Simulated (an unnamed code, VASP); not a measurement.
## One calculation of TaF, two programs

```
Ta F
1.0
     0.00000    2.46328    2.46328
     2.46328    0.00000    2.46328
     2.46328    2.46328    0.00000
Ta F
1 1
Cartesian
  0.0000 0.0000 0.0000
  3.6949 3.6949 3.6949
```

Change from the starting cell: species swapped into the AgO type (F-43m, No. 216).

Alike in both runs: functional PBE; k mesh 7 × 7 × 7; occupations gaussian, width 0.2 eV; no spin polarisation.

The unnamed code relaxed the structure, and its values are those at the end. VASP's run is a single point on that final structure, the one shown.

```csv
,VASP,unnamed code
version,VASP 6.6.1,unnamed code
potentials or method,"VASP PAW PBE potentials, release 64 (Ta_pv, F)","scalar-relativistic, plane waves, PAW"
plane-wave cutoff (eV),600,420
valence electrons in the cell,18,20
```

The unnamed code gave:

- gap on the k mesh at the Fermi level (eV): none
- pressure (GPa): 0.2

Question: Which values does VASP return?

Answer: gap on the k mesh at the Fermi level (eV): none; pressure (GPa): 0.3.

A gap of «none» marks a metal or a gap that the smearing closes. VASP's potentials hold 18 valence electrons a cell and the unnamed code's 20, so a difference there can come from the potentials and not from the codes.

Spin-orbit coupling is off throughout.

Run times:

|  | unnamed code | VASP |
| --- | --- | --- |
| wall time | 4.9 s | not given |
| run on | 1 thread | 1 core |
| processor | Arm Neoverse V2 | Intel Xeon Platinum 8375C (Ice Lake) |
| launch command | `dft run input.yaml --threads 1 --pin off --max-ram 2560MiB --backend cpu --events-out ev --progress --plain --runs-dir out` | `mpirun -np 1 vasp_std > vasp.out` |

Each time is that of a single run on a host shared with other jobs, which can slow it. The unnamed code's time covers its whole relaxation, of 5 steps. The unnamed code was a development build. These times show the scale of the cost.
